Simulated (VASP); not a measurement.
# Zn9O8 (a cell with a defect) in VASP: a series of runs

Zn9O8 (a cell with a defect) is run at these levels: PBE+D3(BJ); tasks: single point.

All numbers are computed with VASP 6.6.1; they aren't measurements. Logs are shortened: lines on timing, memory, paths and dates and some standing lists are left out, and cuts for length are marked.

**1. The cell of the first run**

The cell holds a defect, 17 atoms: a = 6.507 Å, b = 5.635 Å, c = 5.207 Å, α = 90.00°, β = 90.00°, γ = 90.00°.

**2. Single point, PBE+D3(BJ)**

Input file INCAR:

```
SYSTEM = Zn9O8
ALGO = Normal
EDIFF = 1E-6
ENCUT = 520
GGA = PE
ISIF = 2
ISMEAR = -1
IVDW = 12
LASPH = .TRUE.
LCHARG = .FALSE.
LREAL = Auto
LWAVE = .FALSE.
NBANDS = 92
NELM = 80
PREC = Accurate
SIGMA = 0.05
```

Input file KPOINTS:

```
k-points
0
G
  2 2 2
  0 0 0
```

Input file POSCAR:

```
Zn9O8
1.0
   -3.2533000000     -5.6348810000      0.0000000000
    4.8799500000     -2.8174400000      0.0000000000
    0.0000000000      0.0000000000      5.2073000000
Zn O
9 8
Direct
    0.5146041845      0.3485295230      0.0029705775
    0.5187394528      0.6550195897      0.5119811125
    0.2820751086      0.8899731844      0.0929267862
    0.2384549297      0.2159154274      0.5105927741
    0.0038726026      0.3124356719     -0.0730098913
   -0.0352955504      0.5870396765      0.3685442959
    0.7473800379      0.8552886552     -0.0086529262
    0.7415346331      0.1451368846      0.4776414266
    0.1780962207      0.6382814820      0.7093493118
    0.5056398088      0.3364288414      0.3754744090
    0.4934008479      0.6809315843      0.8995964943
    0.2829162703      0.8727735304      0.4541857695
    0.2776116718      0.1685404681      0.8897382091
   -0.0157323303      0.2461498086      0.2948627564
    0.0191531378      0.7121510347      1.0132129451
    0.7445432443      0.8153808422      0.3749137112
    0.7411907299      0.1709893957      0.8482371384
```

Potentials or basis: VASP PAW PBE potentials, release 64 (Zn, O).

On the command line:

```sh
> cat potpaw_PBE.64/Zn/POTCAR potpaw_PBE.64/O/POTCAR > POTCAR
> mpirun -np 1 vasp_std > vasp.out
```

OUTCAR:

```text
SYSTEM = Zn9O8
   EDIFF = 1E-6
   ENCUT = 520
   GGA = PE
   ISIF = 2
   ISMEAR = -1
   IVDW = 12
   LASPH = .TRUE.
   LREAL = Auto
   NELM = 80
   PREC = Accurate
 IVDW          = 12

 ion  position               nearest neighbor table
   1  0.515  0.349  0.003-  13 1.94  10 1.94  11 1.95  17 1.96   3 3.03
   2  0.519  0.655  0.512-  16 1.87  10 1.93  12 1.99  11 2.03   9 2.44   3 2.98   6 3.02
   3  0.282  0.890  0.093-  12 1.88  13 1.89  15 2.03  11 2.07   9 2.54   4 2.86   2 2.98   1 3.03
                             6 3.04
   4  0.238  0.216  0.511-  12 1.98  10 1.99  14 2.01  13 2.01   9 2.62   5 2.71   6 2.84   3 2.86

   5  0.004  0.312  0.927-  17 1.93  14 1.96  13 1.97  15 2.30   9 2.44   4 2.71   6 2.78   8 3.05

   6  0.965  0.587  0.369-  16 1.93  14 1.96  15 2.01   9 2.27   5 2.78   4 2.84   7 2.85   8 2.94
                             2 3.02   3 3.04
   7  0.747  0.855  0.991-  17 1.93  15 1.95  11 1.98  16 2.01   6 2.85   8 3.01
   8  0.742  0.145  0.478-  14 1.93  16 1.93  17 1.94  10 1.95   6 2.94   7 3.01   5 3.05
   9  0.178  0.638  0.709-  15 1.94  12 1.99   6 2.27  11 2.29   5 2.44   2 2.44   3 2.54   4 2.62

  10  0.506  0.336  0.375-   2 1.93   1 1.94   8 1.95   4 1.99
  11  0.493  0.681  0.900-   1 1.95   7 1.98   2 2.03   3 2.07   9 2.29
  12  0.283  0.873  0.454-   3 1.88   4 1.98   2 1.99   9 1.99
  13  0.278  0.169  0.890-   3 1.89   1 1.94   5 1.97   4 2.01
  14  0.984  0.246  0.295-   8 1.93   5 1.96   6 1.96   4 2.01
  15  0.019  0.712  0.013-   9 1.94   7 1.95   6 2.01   3 2.03   5 2.30
  16  0.745  0.815  0.375-   2 1.87   6 1.93   8 1.93   7 2.01
  17  0.741  0.171  0.848-   7 1.93   5 1.93   8 1.94   1 1.96

  LATTYP: Found a simple orthorhombic cell.
 ALAT       =     5.2073000000
 B/A-ratio  =     1.0821117795
 C/A-ratio  =     1.2495151217

  Lattice vectors:

 A1 = (   0.0000000000,   0.0000000000,  -5.2073000000)
 A2 = (   4.8799500000,  -2.8174400000,   0.0000000000)
 A3 = (  -3.2533000000,  -5.6348810000,   0.0000000000)

Analysis of symmetry for initial positions (statically):
=====================================================================
 Subroutine PRICEL returns:
 Original cell was already a primitive cell.

 Routine SETGRP: Setting up the symmetry group for a
 simple orthorhombic supercell.

 Subroutine GETGRP returns: Found  1 space group operations
 (whereof  1 operations were pure point group operations)
 out of a pool of  8 trial point group operations.

The static configuration has the point symmetry C_1 .

Analysis of symmetry for dynamics (positions and initial velocities):
=====================================================================
 Subroutine PRICEL returns:
 Original cell was already a primitive cell.

 Routine SETGRP: Setting up the symmetry group for a
 simple orthorhombic supercell.

 Subroutine GETGRP returns: Found  1 space group operations
 (whereof  1 operations were pure point group operations)
 out of a pool of  8 trial point group operations.

The dynamic configuration has the point symmetry C_1 .

 Subroutine INISYM returns: Found  1 space group operations
 (whereof  1 operations are pure point group operations),
 and found     1 'primitive' translations

----------------------------------------------------------------------------------------

                                     Primitive cell

  volume of cell :     190.9200

  direct lattice vectors                    reciprocal lattice vectors
    -3.253300000 -5.634881000  0.000000000    -0.076845039 -0.133099534  0.000000000
     4.879950000 -2.817440000  0.000000000     0.153690106 -0.088733022  0.000000000
     0.000000000  0.000000000  5.207300000     0.000000000  0.000000000  0.192038100

  length of vectors
     6.506600093  5.634880669  5.207300000     0.153690097  0.177466047  0.192038100

  position of ions in fractional coordinates (direct lattice)
     0.514604185  0.348529523  0.002970578
     0.518739453  0.655019590  0.511981113
     0.282075109  0.889973184  0.092926786
     0.238454930  0.215915427  0.510592774
     0.003872603  0.312435672  0.926990109
     0.964704450  0.587039676  0.368544296
[... 9 lines left out ...]
     0.744543244  0.815380842  0.374913711
     0.741190730  0.170989396  0.848237138

  ion indices of the primitive-cell ions
   primitive index   ion index
                 1           1
                 2           2
                 3           3
                 4           4
                 5           5
                 6           6
[... 9 lines left out ...]
                16          16
                17          17

----------------------------------------------------------------------------------------

 KPOINTS: k-points

Automatic generation of k-mesh.
 Grid dimensions read from file:
 generate k-points for:    2    2    2

 Generating k-lattice:

  Cartesian coordinates                     Fractional coordinates (reciprocal lattice)
    -0.038422520 -0.066549767  0.000000000     0.500000000  0.000000000  0.000000000
     0.076845053 -0.044366511  0.000000000    -0.000000000  0.500000000  0.000000000
     0.000000000  0.000000000  0.096019050     0.000000000  0.000000000  0.500000000

  Length of vectors
     0.076845049  0.088733024  0.096019050

  Shift w.r.t. Gamma in fractional coordinates (k-lattice)
     0.000000000  0.000000000  0.000000000

 Subroutine IBZKPT returns following result:
 ===========================================

 Found      8 irreducible k-points:

 Following reciprocal coordinates:
            Coordinates               Weight
  0.000000  0.000000  0.000000      1.000000
  0.500000  0.000000  0.000000      1.000000
  0.000000  0.500000  0.000000      1.000000
  0.500000  0.500000  0.000000      1.000000
  0.000000  0.000000  0.500000      1.000000
  0.500000  0.000000  0.500000      1.000000
  0.000000  0.500000  0.500000      1.000000
  0.500000  0.500000  0.500000      1.000000
   k-points           NKPTS =      8   k-points in BZ     NKDIM =      8   number of bands    NBANDS=     92
   number of dos      NEDOS =    301   number of ions     NIONS =     17
   total plane-waves  NPLWV =  80640
   dimension x,y,z NGX =    48 NGY =   42 NGZ =   40
   dimension x,y,z NGXF=    96 NGYF=   84 NGZF=   80
   ions per type =               9   8
   NGX,Y,Z   is equivalent  to a cutoff of  12.26, 12.39, 12.77 a.u.
   NGXF,Y,Z  is equivalent  to a cutoff of  24.53, 24.78, 25.54 a.u.
 SYSTEM =  Zn9O8
   PREC   = accura    normal or accurate (medium, high low for compatibility)
   ISTART =      0    job   : 0-new  1-cont  2-samecut
   ICHARG =      2    charge: 1-file 2-atom 10-const
   ISPIN  =      1    spin polarized calculation?
   LNONCOLLINEAR =      F non collinear calculations
   LSORBIT =      F    spin-orbit coupling
   LASPH  =      T    aspherical Exc in radial PAW
   ENCUT  =  520.0 eV  38.22 Ry    6.18 a.u.  12.10 10.48  9.68*2*pi/ulx,y,z
   NELM   =     80;   NELMIN=  2; NELMDL= -5     # of ELM steps
   EDIFF  = 0.1E-05   stopping-criterion for ELM
   LREAL  =      T    real-space projection
   EDIFFG = 0.1E-04   stopping-criterion for IOM
   NSW    =      0    number of steps for IOM
   IBRION =     -1    ionic relax: 0-MD 1-quasi-New 2-CG
   NFREE  =      0    steps in history (QN), initial steepest desc. (CG)
   ISIF   =      2    stress and relaxation
   ISYM   =      2    0-nonsym 1-usesym 2-fastsym
   POTIM  = 0.5000    time-step for ionic-motion
   TEBEG  =    0.0;   TEEND  =   0.0 temperature during run
   PSTRESS=    0.0 pullay stress
   NELECT =     156.0000    total number of electrons
   NUPDOWN=      -1.0000    fix difference up-down
   EMIN   =  10.00;   EMAX   =-10.00  energy-range for DOS
   EFERMI =   0.00;   METHOD = LEGACY
   ISMEAR =    -1;   SIGMA  =   0.05  broadening in eV -4-tet -1-fermi 0-gaus
   EFERMI_NEDOS =   21; number of points for ismear=-14 and -15
   IALGO  =     38    algorithm
   IMIX   =      4    mixing-type and parameters
     AMIX     =   0.40;   BMIX     =  1.00
     AMIX_MAG =   1.60;   BMIX_MAG =  1.00
  volume/ion in A,a.u.               =      11.23        75.79
  Fermi-wavevector in a.u.,A,eV,Ry     =   1.530497  2.892220 31.870584  2.342422
  Thomas-Fermi vector in A             =   2.637972
   LORBIT       =      0    0 simple, 1 ext, 2 COOP (PROOUT), +10 PAW based schemes
   GGA     = PE    functional components
   LHFCALC =     F    Hartree Fock is set to
   AEXX    =    0.0000 exact exchange contribution
   IVDW    =    12    specifies the selected vdW correction
   LEPSILON=     F    determine dielectric tensor
   LRPA    =     F    only Hartree local field effects (RPA)
 non-spin polarized calculation
  energy-cutoff  :      520.00
  volume of cell :      190.92
 maximum number of plane-waves:      5152
   NGX = 25   NGY = 21   NGZ = 19

 number of electron     156.0000039 magnetization

 Free energy of the ion-electron system (eV)
  ---------------------------------------------------
  ext. energy  EPLUGINS =         0.00000000
  ---------------------------------------------------
  free energy    TOTEN  =       -68.10597610 eV

  energy without entropy =      -68.10573064  energy(sigma->0) =      -68.10585337

 E-fermi :   3.6572     XC(G=0): -11.3821

 val. band max:        3.3132982876   @ k =   0.5000   0.0000   0.5000
 cond. band min:       3.9921187772   @ k =   0.5000   0.0000   0.0000
 fundamental gap:      0.6788204895
 Fermi energy:         3.6571603821

 k-point     1 :       0.0000    0.0000    0.0000
  band No.  band energies     occupation
      1     -16.7092      2.00000
      2     -16.0473      2.00000
      3     -16.0121      2.00000
      4     -15.8607      2.00000
      5     -15.8468      2.00000
      6     -15.6215      2.00000
[... 82 lines left out ...]
     89       9.6253      0.00000
     90       9.8034      0.00000

 k-point     2 :       0.5000    0.0000    0.0000
  band No.  band energies     occupation
      1     -16.5102      2.00000
      2     -16.3847      2.00000
      3     -15.9831      2.00000
      4     -15.8432      2.00000
      5     -15.7305      2.00000
      6     -15.6569      2.00000
[... 557 lines left out ...]
      6     -15.7595      2.00000
[... 82 lines left out ...]
     89       9.8992      0.00000
     90      10.2155      0.00000
 [bands above 90 left out]

------------------------ aborting loop because EDIFF is reached ----------------------------------------

 Edisp (eV)   -4.28691

 E8    (eV) :    -1.6325

  FORCE on cell =-STRESS in cart. coord.  units (eV):
  Direction    XX          YY          ZZ          XY          YZ          ZX
  --------------------------------------------------------------------------------------
  -------------------------------------------------------------------------------------
  Total      14.33316    17.84784    21.20490    -1.28579    -1.12789     1.94605
  in kB     120.28212   149.77692   177.94890   -10.79020    -9.46510    16.33098
  external pressure =      149.34 kB  Pullay stress =        0.00 kB

 VOLUME and BASIS-vectors are now :
 -----------------------------------------------------------------------------
  energy-cutoff  :      520.00
  volume of cell :      190.92
      direct lattice vectors                 reciprocal lattice vectors
    -3.253300000 -5.634881000  0.000000000    -0.076845039 -0.133099534  0.000000000
     4.879950000 -2.817440000  0.000000000     0.153690106 -0.088733022  0.000000000
     0.000000000  0.000000000  5.207300000     0.000000000  0.000000000  0.192038100

 POSITION                                       TOTAL-FORCE (eV/Angst)
 -----------------------------------------------------------------------------------
      0.02664     -3.88169      0.01547         0.012698     -0.003581     -0.015142
      1.50885     -4.76851      2.66604        -0.027966      0.009410      0.054333
      3.42535     -4.09691      0.48390         0.000578     -0.014265     -0.017133
      0.27789     -1.95199      2.65881        -0.000335     -0.038669     -0.031467
      1.51207     -0.90209      4.82712         0.057597     -0.029386     -0.000825
     -0.27375     -7.08994      1.91912        -0.026718     -0.017627      0.044111
[... 9 lines left out ...]
      1.55680     -6.49270      1.95229         0.044455     -0.082313     -0.016971
     -1.57690     -4.65827      4.41703         0.044171      0.029333      0.005944
 -----------------------------------------------------------------------------------
    total drift:                                0.008250      0.004707      0.001243

  FREE ENERGIE OF THE ION-ELECTRON SYSTEM (eV)
  ---------------------------------------------------
  free  energy   TOTEN  =       -72.3928829619 eV

  energy  without entropy=      -72.3926375096  energy(sigma->0) =      -72.39276024
```

It took 4 min on 1 thread of Intel Xeon Platinum 8259CL at 2.50GHz (Skylake/Cascade Lake), shared host; peak memory 0.33 GiB.

What came out:

| Quantity | Value |
| --- | --- |
| Free energy | -72.3929 eV |
| Pressure | 14.9 GPa |
| Largest force | 0.095 eV/Å |
| Band gap on the k mesh | 0.68 eV |
| Dispersion energy per atom | -0.252 eV |

Forces in eV/Å, atoms in the order of the input:
```
Zn   0.013 -0.004 -0.015
Zn  -0.028  0.009  0.054
Zn   0.001 -0.014 -0.017
Zn   0.000 -0.039 -0.031
Zn   0.058 -0.029 -0.001
Zn  -0.027 -0.018  0.044
Zn   0.051  0.028 -0.028
Zn  -0.022  0.041 -0.015
Zn  -0.017  0.012 -0.037
O   -0.018  0.017  0.007
O    0.022  0.043  0.005
O    0.016 -0.038  0.022
O   -0.017 -0.016  0.001
O   -0.087  0.024 -0.001
O   -0.032  0.035  0.023
O    0.044 -0.082 -0.017
O    0.044  0.029  0.006
```

Stress tensor (GPa, compression positive):
```
12.03 -1.08  1.63
-1.08 14.98 -0.95
 1.63 -0.95 17.79
```

Caveat: the k points lie up to 0.60 Å⁻¹ apart.

(Continued in part 2 of 3.)
